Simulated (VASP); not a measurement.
A run of VASP 6.6.1:

INCAR

```
SYSTEM = WC
PREC     = Accurate       ! precision mode
ENCUT    = 1300           ! plane-wave cutoff, eV
EDIFF    = 1E-6           ! SCF threshold, eV
ISMEAR   = 0              ! smearing method
SIGMA    = 0.15           ! smearing width, eV
LREAL    = .FALSE.        ! projectors in reciprocal space
LASPH    = .TRUE.         ! aspherical terms in the spheres
NELM     = 120            ! most SCF steps
ALGO     = Normal         ! electronic algorithm
ISIF     = 2              ! what is computed and relaxed
LWAVE    = .FALSE.        ! write WAVECAR
LCHARG   = .TRUE.         ! write CHGCAR
GGA      = PE             ! functional
LELF     = .TRUE.         ! ELF
LVHAR    = .TRUE.       
NBANDS   = 16             ! bands
GGA_COMPAT= .FALSE.
```

File KPOINTS:

```
regular mesh
0
G
  18 18 16
  0 0 0
```

POSCAR

```
WC
1.0
    3.0165214934      0.0000000000      0.0000000000
   -1.5082607467      2.6123842444      0.0000000000
    0.0000000000      0.0000000000      2.7158400000
W C
1 1
Direct
    0.0000000000      0.0000000000      0.0000000000
    0.6666666667      0.3333333333      0.5000000000
```

Potentials or basis: VASP PAW PBE potentials, release 64 (W_sv, C_h).

Command:

```bash
$ cat potpaw_PBE.64/W_sv/POTCAR potpaw_PBE.64/C_h/POTCAR > POTCAR
$ mpirun -np 1 vasp_std > vasp.out
```

Hardware: 1 thread of AMD EPYC 7R32 (Zen 2) (shared host).

Problem. How long does it take, and how much memory?

Solution. Wall time 4.5 min on 1 thread of AMD EPYC 7R32 (Zen 2) (shared host), peak memory 0.52 GiB. Counts: scf iterations 13, k points 333.
